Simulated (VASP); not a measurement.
# TlBr3 (Pm-3n) in VASP: a series of runs, part 2 of 2

VASP 6.6.1. The steps go on from the part before.

### 3 Relaxation of cell and atoms, PBE

Input file INCAR:

```
SYSTEM = TlBr3
PREC = Accurate
ENCUT = 500
EDIFF = 1E-7
ISMEAR = 0
SIGMA = 0.1
LREAL = .FALSE.
LASPH = .TRUE.
NELM = 120
ALGO = Normal
ISIF = 3
LWAVE = .FALSE.
LCHARG = .FALSE.
GGA = PE
IBRION = 2
NSW = 100
EDIFFG = -0.01
GGA_COMPAT = .FALSE.
NELMIN = 4
```

Input file KPOINTS:

```
regular mesh
0
G
  6 6 6
  0 0 0
```

Input file POSCAR:

```
TlBr3
1.0
    6.1585801898      0.0000000000      0.0000000000
    0.0000000000      6.1585801898      0.0000000000
    0.0000000000      0.0000000000      6.1585801898
Tl Br
2 6
Direct
    0.0000000000      0.0000000000      0.0000000000
    0.5000000000      0.5000000000      0.5000000000
    0.0000000000      0.5000000000      0.2500000000
    0.0000000000      0.5000000000      0.7500000000
    0.2500000000      0.0000000000      0.5000000000
    0.7500000000      0.0000000000      0.5000000000
    0.5000000000      0.7500000000      0.0000000000
    0.5000000000      0.2500000000      0.0000000000
```

Potentials or basis: VASP PAW PBE potentials, release 64 (Tl_d, Br).

Command:

```
$ cat potpaw_PBE.64/Tl_d/POTCAR potpaw_PBE.64/Br/POTCAR > POTCAR
$ mpirun -np 1 vasp_std > vasp.out
```

OUTCAR:

```text
SYSTEM = TlBr3
   PREC = Accurate
   ENCUT = 500
   EDIFF = 1E-7
   ISMEAR = 0
   LREAL = .FALSE.
   LASPH = .TRUE.
   NELM = 120
   ISIF = 3
   GGA = PE
   IBRION = 2
   NSW = 100
   EDIFFG = -0.01
   NELMIN = 4

 ion  position               nearest neighbor table
   1  0.000  0.000  0.000-   3 3.44   4 3.44   5 3.44   6 3.44   7 3.44   8 3.44   5 3.44   6 3.44
                             3 3.44   4 3.44   7 3.44   8 3.44
   2  0.500  0.500  0.500-   3 3.44   4 3.44   5 3.44   6 3.44   7 3.44   8 3.44   7 3.44   8 3.44
                             5 3.44   6 3.44   3 3.44   4 3.44
   3  0.000  0.500  0.250-   1 3.44   2 3.44   1 3.44   2 3.44
   4  0.000  0.500  0.750-   1 3.44   2 3.44   1 3.44   2 3.44
   5  0.250  0.000  0.500-   1 3.44   2 3.44   1 3.44   2 3.44
   6  0.750  0.000  0.500-   1 3.44   2 3.44   1 3.44   2 3.44
   7  0.500  0.750  0.000-   1 3.44   2 3.44   2 3.44   1 3.44
   8  0.500  0.250  0.000-   1 3.44   2 3.44   2 3.44   1 3.44

  LATTYP: Found a simple cubic cell.
 ALAT       =     6.1585801898

  Lattice vectors:

 A1 = (   6.1585801898,   0.0000000000,   0.0000000000)
 A2 = (   0.0000000000,   6.1585801898,   0.0000000000)
 A3 = (   0.0000000000,   0.0000000000,   6.1585801898)

Analysis of symmetry for initial positions (statically):
=====================================================================
 Subroutine PRICEL returns:
 Original cell was already a primitive cell.

 Routine SETGRP: Setting up the symmetry group for a
 simple cubic supercell.

 Subroutine GETGRP returns: Found 48 space group operations
 (whereof 24 operations were pure point group operations)
 out of a pool of 48 trial point group operations.

The static configuration has the point symmetry T_h .
 The point group associated with its full space group is O_h .

Analysis of symmetry for dynamics (positions and initial velocities):
=====================================================================
 Subroutine PRICEL returns:
 Original cell was already a primitive cell.

 Routine SETGRP: Setting up the symmetry group for a
 simple cubic supercell.

 Subroutine GETGRP returns: Found 48 space group operations
 (whereof 24 operations were pure point group operations)
 out of a pool of 48 trial point group operations.

The dynamic configuration has the point symmetry T_h .
 The point group associated with its full space group is O_h .

 Subroutine INISYM returns: Found 48 space group operations
 (whereof 24 operations are pure point group operations),
 and found     1 'primitive' translations

----------------------------------------------------------------------------------------

                                     Primitive cell

  volume of cell :     233.5833

  direct lattice vectors                    reciprocal lattice vectors
     6.158580190  0.000000000  0.000000000     0.162375088  0.000000000  0.000000000
     0.000000000  6.158580190  0.000000000     0.000000000  0.162375088  0.000000000
     0.000000000  0.000000000  6.158580190     0.000000000  0.000000000  0.162375088

  length of vectors
     6.158580190  6.158580190  6.158580190     0.162375088  0.162375088  0.162375088

  position of ions in fractional coordinates (direct lattice)
     0.000000000  0.000000000  0.000000000
[... 65 lines left out ...]
  0.500000  0.500000  0.333333      6.000000
  0.500000  0.500000  0.500000      1.000000
   k-points           NKPTS =     20   k-points in BZ     NKDIM =     20   number of bands    NBANDS=     40
   number of dos      NEDOS =    301   number of ions     NIONS =      8
   total plane-waves  NPLWV = 110592
   dimension x,y,z NGX =    48 NGY =   48 NGZ =   48
   dimension x,y,z NGXF=    96 NGYF=   96 NGZF=   96
   ions per type =               2   6
   NGX,Y,Z   is equivalent  to a cutoff of  12.96, 12.96, 12.96 a.u.
   NGXF,Y,Z  is equivalent  to a cutoff of  25.91, 25.91, 25.91 a.u.
 SYSTEM =  TlBr3
   PREC   = accura    normal or accurate (medium, high low for compatibility)
   ISTART =      0    job   : 0-new  1-cont  2-samecut
   ICHARG =      2    charge: 1-file 2-atom 10-const
   ISPIN  =      1    spin polarized calculation?
   LNONCOLLINEAR =      F non collinear calculations
   LSORBIT =      F    spin-orbit coupling
   LASPH  =      T    aspherical Exc in radial PAW
   ENCUT  =  500.0 eV  36.75 Ry    6.06 a.u.  11.23 11.23 11.23*2*pi/ulx,y,z
   NELM   =    120;   NELMIN=  4; NELMDL= -5     # of ELM steps
   EDIFF  = 0.1E-06   stopping-criterion for ELM
   LREAL  =      F    real-space projection
   EDIFFG = -.1E-01   stopping-criterion for IOM
   NSW    =    100    number of steps for IOM
   IBRION =      2    ionic relax: 0-MD 1-quasi-New 2-CG
   NFREE  =      1    steps in history (QN), initial steepest desc. (CG)
   ISIF   =      3    stress and relaxation
   ISYM   =      2    0-nonsym 1-usesym 2-fastsym
   POTIM  = 0.5000    time-step for ionic-motion
   TEBEG  =    0.0;   TEEND  =   0.0 temperature during run
   PSTRESS=    0.0 pullay stress
   NELECT =      68.0000    total number of electrons
   NUPDOWN=      -1.0000    fix difference up-down
   EMIN   =  10.00;   EMAX   =-10.00  energy-range for DOS
   EFERMI =   0.00;   METHOD = LEGACY
   ISMEAR =     0;   SIGMA  =   0.10  broadening in eV -4-tet -1-fermi 0-gaus
   EFERMI_NEDOS =   21; number of points for ismear=-14 and -15
   IALGO  =     38    algorithm
   IMIX   =      4    mixing-type and parameters
     AMIX     =   0.40;   BMIX     =  1.00
     AMIX_MAG =   1.60;   BMIX_MAG =  1.00
  volume/ion in A,a.u.               =      29.20       197.04
  Fermi-wavevector in a.u.,A,eV,Ry     =   1.085002  2.050356 16.017177  1.177229
  Thomas-Fermi vector in A             =   2.221105
   LORBIT       =      0    0 simple, 1 ext, 2 COOP (PROOUT), +10 PAW based schemes
   GGA     = PE    functional components
   LHFCALC =     F    Hartree Fock is set to
   AEXX    =    0.0000 exact exchange contribution
   IVDW    =     0    specifies the selected vdW correction
   LEPSILON=     F    determine dielectric tensor
   LRPA    =     F    only Hartree local field effects (RPA)
 conjugate gradient relaxation of ions
 non-spin polarized calculation
 Gauss-broadening in eV      SIGMA  =   0.10
  energy-cutoff  :      500.00
  volume of cell :      233.58
 maximum number of plane-waves:      6031
 NGX is ok and might be reduce to    48
   NGX = 23   NGY = 23   NGZ = 23

 number of electron      68.0000009 magnetization

 Free energy of the ion-electron system (eV)
  ---------------------------------------------------
  ext. energy  EPLUGINS =         0.00000000
  ---------------------------------------------------
  free energy    TOTEN  =       -16.19541775 eV

  energy without entropy =      -16.14133634  energy(sigma->0) =      -16.16837704

 E-fermi :   1.3814     XC(G=0):  -9.0706

 val. band max:        1.3727949639   @ k =   0.3333   0.3333   0.3333
 cond. band min:       1.4151469310   @ k =   0.3333   0.3333   0.1667
 fundamental gap:      0.0423519671
 Fermi energy:         1.3813902096

 k-point     1 :       0.0000    0.0000    0.0000
  band No.  band energies     occupation
      1     -12.8365      2.00000
      2     -12.2712      2.00000
      3     -12.2712      2.00000
      4     -11.4864      2.00000
      5     -11.4864      2.00000
      6     -11.4864      2.00000
[... 849 lines left out ...]
     39       6.6633      0.00000
     40       6.6633      0.00000

------------------------ aborting loop because EDIFF is reached ----------------------------------------

  FORCE on cell =-STRESS in cart. coord.  units (eV):
  Direction    XX          YY          ZZ          XY          YZ          ZX
  --------------------------------------------------------------------------------------
  -------------------------------------------------------------------------------------
  Total       -0.0163065     -0.0163065     -0.0163065     -0.0000000      0.0000000      0.0000000
  in kB       -0.1118484     -0.1118484     -0.1118484     -0.0000000      0.0000000      0.0000000
  external PRESSURE =      -0.1118484 kB  Pullay stress =       0.0000000 kB

 VOLUME and BASIS-vectors are now :
 -----------------------------------------------------------------------------
  energy-cutoff  :      500.00
  volume of cell :      233.58
      direct lattice vectors                 reciprocal lattice vectors
     6.158580190  0.000000000  0.000000000     0.162375088  0.000000000  0.000000000
     0.000000000  6.158580190  0.000000000     0.000000000  0.162375088  0.000000000
     0.000000000  0.000000000  6.158580190     0.000000000  0.000000000  0.162375088

 POSITION                                       TOTAL-FORCE (eV/Angst)
 -----------------------------------------------------------------------------------
      0.00000      0.00000      0.00000         0.000000     -0.000000     -0.000000
      3.07929      3.07929      3.07929         0.000000     -0.000000     -0.000000
      0.00000      3.07929      1.53965         0.000000      0.000000      0.000000
      0.00000      3.07929      4.61894        -0.000000     -0.000000     -0.000000
      1.53965      0.00000      3.07929        -0.000000     -0.000000     -0.000000
      4.61894      0.00000      3.07929         0.000000      0.000000      0.000000
      3.07929      4.61894      0.00000        -0.000000     -0.000000     -0.000000
      3.07929      1.53965      0.00000         0.000000      0.000000      0.000000
 -----------------------------------------------------------------------------------
    total drift:                                0.000000     -0.000000      0.000000

  FREE ENERGIE OF THE ION-ELECTRON SYSTEM (eV)
  ---------------------------------------------------
  free  energy   TOTEN  =       -16.1954177470 eV

  energy  without entropy=      -16.1413363384  energy(sigma->0) =      -16.16837704

 reached required accuracy - stopping structural energy minimisation
```

Run time: 3.4 min. Hardware: 1 thread of Intel Xeon Platinum 8488C (Sapphire Rapids), shared host; peak memory 0.41 GiB.

Results:

- Free energy: -16.1954 eV
- Pressure after relaxing: 0.0 GPa
- Band gap on the k mesh: zero (band 34 reaches 2.65 eV, above the bottom of band 35 at 1.29 eV)

Final structure:
```xyz
8
Lattice="6.1586 0.0000 0.0000 0.0000 6.1586 0.0000 0.0000 0.0000 6.1586" Properties=species:S:1:pos:R:3 pbc="T T T"
Tl    0.0000    0.0000    0.0000
Tl    3.0793    3.0793    3.0793
Br    0.0000    3.0793    1.5396
Br    0.0000    3.0793    4.6189
Br    1.5396    0.0000    3.0793
Br    4.6189    0.0000    3.0793
Br    3.0793    4.6189    0.0000
Br    3.0793    1.5396    0.0000
```

Levels at points of the mesh, in eV from the Fermi level:
| k point | band 31 | band 32 | band 33 | band 34 | band 35 | band 36 | band 37 | band 38 |
| --- | --- | --- | --- | --- | --- | --- | --- | --- |
| (0.00, 0.00, 0.00) | -0.29 | -0.29 | -0.29 | 1.27 | 1.27 | 1.27 | 5.41 | 5.41 |
| (0.50, 0.00, 0.00) | -0.41 | -0.41 | -0.20 | -0.20 | 1.28 | 1.28 | 4.83 | 4.83 |
| (0.50, 0.50, 0.00) | -0.19 | -0.19 | -0.03 | -0.03 | -0.01 | 1.30 | 4.32 | 5.16 |
| (0.50, 0.50, 0.50) | -0.49 | -0.49 | -0.49 | -0.49 | 0.07 | 0.07 | 5.28 | 5.28 |

Caveat: the relaxation stopped at its first step, so nothing moved; spin-orbit coupling is left out, which moves the levels of the heavy elements.
